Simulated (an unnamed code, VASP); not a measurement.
## Fe in VASP and in the unnamed code

```
Fe
1.0
     2.85710    0.00000    0.00000
     0.00000    2.85710    0.00000
     0.00000    0.00000    2.85710
Fe
2
Cartesian
  0.0000 0.0000 0.0000
  1.4286 1.4286 1.4286
```

Alike in both runs: task single point; functional revPBE; k mesh 18 × 18 × 18; occupations fermi-dirac, width 0.05 eV; collinear spin.

```csv
,VASP,unnamed code
version,VASP 6.6.1,unnamed code
potentials or method,"VASP PAW PBE potentials, release 64 (Fe)","plane waves (420 eV) with PAW, scalar-relativistic"
plane-wave cutoff (eV),600,420
valence electrons in the cell,16,32
```

|  | VASP | unnamed code | unnamed code less VASP |
| --- | --- | --- | --- |
| pressure (GPa) | -0.7 | -0.8 | -0.02 |
| net moment per atom (μB) | 2.25 | 2.22 | -0.023 |
| size of the moment on the site where the two differ most (μB) | 2.25 | 2.28 | +0.030 |

VASP's potentials were made for PBE, not for revPBE. Site moments also hang on the region over which each program counts them. VASP's potentials hold 16 valence electrons a cell and the unnamed code's 32, so a difference there can come from the potentials and not from the codes.
